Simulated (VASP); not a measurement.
Ti2SiN4:

```
CELL_PARAMETERS angstrom
4.65050 -2.51774 -0.15006
4.65050 2.51774 -0.15006
-0.21526 0.00000 2.97953
ATOMIC_POSITIONS crystal
Ti 0.31078 0.31078 0.28256
Ti 0.68922 0.68922 0.71744
Si 0.00000 0.00000 0.00000
N 0.10765 0.63071 0.78846
N 0.36929 0.89235 0.21154
N 0.89235 0.36929 0.21154
N 0.63071 0.10765 0.78846
```

```yaml
Program: VASP 6.6.1
Task: relaxation of cell and atoms
Functional: r2SCAN
Dispersion: rVV10
Potentials_or_basis: VASP PAW PBE potentials, release 64 (Ti_sv, Si, N)
Cutoff: 600 eV
k_mesh: 6 × 6 × 8
Occupations: fermi-dirac, width 0.03 eV
Spin: no spin polarisation
```

At the start: pressure 2.4 GPa; volume 9.94 Å³/atom.

Task: Where does the relaxation end?

Result: Over 10 steps the energy falls by 2.5 meV/atom and the volume is 10.06 Å³/atom (+1.1 %); space group C2/m (No. 12, to 0.1 Å) before and after.

Step by step:
```csv
step,energy change (eV),largest force (eV/Å),pressure (GPa),volume (Å³)
1,0.0000,0.2662,2.41,69.61
2,-0.0046,0.2822,-2.88,71.13
3,-0.0142,0.0806,-0.58,70.44
4,-0.0169,0.0888,0.36,70.26
5,-0.0169,0.0891,0.37,70.25
6,-0.0174,0.0665,-0.17,70.39
7,-0.0176,0.0248,0.01,70.34
8,-0.0177,0.0142,0.01,70.36
9,-0.0177,0.0124,0.00,70.37
10,-0.0178,0.0096,-0.01,70.39
```

Final structure:
```yaml
crystal:
  lattice:
    - [4.63257, -2.52904, -0.16432]
    - [4.63257, 2.52904, -0.16432]
    - [-0.22252, 0.00000, 3.01177]
  atoms:
    - { symbol: Ti, position: [0.31155, 0.31155, 0.28230] }
    - { symbol: Ti, position: [0.68845, 0.68845, 0.71770] }
    - { symbol: Si, position: [0.00000, 0.00000, 0.00000] }
    - { symbol: N, position: [0.10744, 0.63122, 0.79212] }
    - { symbol: N, position: [0.36878, 0.89256, 0.20788] }
    - { symbol: N, position: [0.89256, 0.36878, 0.20788] }
    - { symbol: N, position: [0.63122, 0.10744, 0.79212] }
```

Caveat: the PAW data sets were made with another functional, which shifts forces and pressure a little.

Run time: the VASP run behind this (7 atoms in its input) took 22 min (wall time) on 4 MPI ranks of virtual AMD Turin. Launch command: `mpirun -np 4 vasp_std > vasp.out`. The host was shared with other jobs.
